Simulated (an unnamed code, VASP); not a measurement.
**One calculation of FeNi, two programs**

```
Fe Ni
1.0
     2.60439    0.00000    0.00000
     0.00000    2.60439    0.00000
     0.00000    0.00000    3.38832
Fe Ni
1 1
Direct
  0.00000 0.00000 0.00000
  0.50000 0.50000 0.50000
```

Alike in both runs: task single point; functional PBEsol; k mesh 20 × 20 × 14; occupations gaussian, width 0.15 eV; collinear spin.

|  | VASP | unnamed code |
| --- | --- | --- |
| version | VASP 6.6.1 | unnamed code |
| potentials or method | VASP PAW PBE potentials, release 64 (Fe, Ni) | scalar-relativistic, plane waves, PAW |
| plane-wave cutoff (eV) | 520 | 420 |
| valence electrons in the cell | 18 | 34 |

The unnamed code gave:

```
gap on the k mesh at the Fermi level (eV)                     : none
pressure (GPa)                                                : -10.8
traceless stress, the component that is largest in VASP (GPa) : 6.44
net moment per atom (μB)                                      : 1.69
size of the moment on the site where the two differ most (μB) : 0.75
```

Problem. What did VASP give for the same quantities?

Solution. gap on the k mesh at the Fermi level (eV): none; pressure (GPa): -10.6; traceless stress, the component that is largest in VASP (GPa): 6.34; net moment per atom (μB): 1.68; size of the moment on the site where the two differ most (μB): 0.68.

VASP's potentials were made for PBE, not for PBEsol. Site moments also hang on the region over which each program counts them. A gap of «none» marks a metal or a gap that the smearing closes. VASP's potentials hold 18 valence electrons a cell and the unnamed code's 34, so a difference there can come from the potentials and not from the codes.

Run times:

- unnamed code: 46 s of wall time on 1 thread of an Arm Neoverse V2, started by `dft run input.yaml --threads 1 --pin off --max-ram 2560MiB --backend cpu --events-out ev --progress --plain --runs-dir out`.

Each time is that of a single run on a host shared with other jobs, which can slow it. A run may also have computed things that aren't shown. The unnamed code was a development build. These times show the scale of the cost.
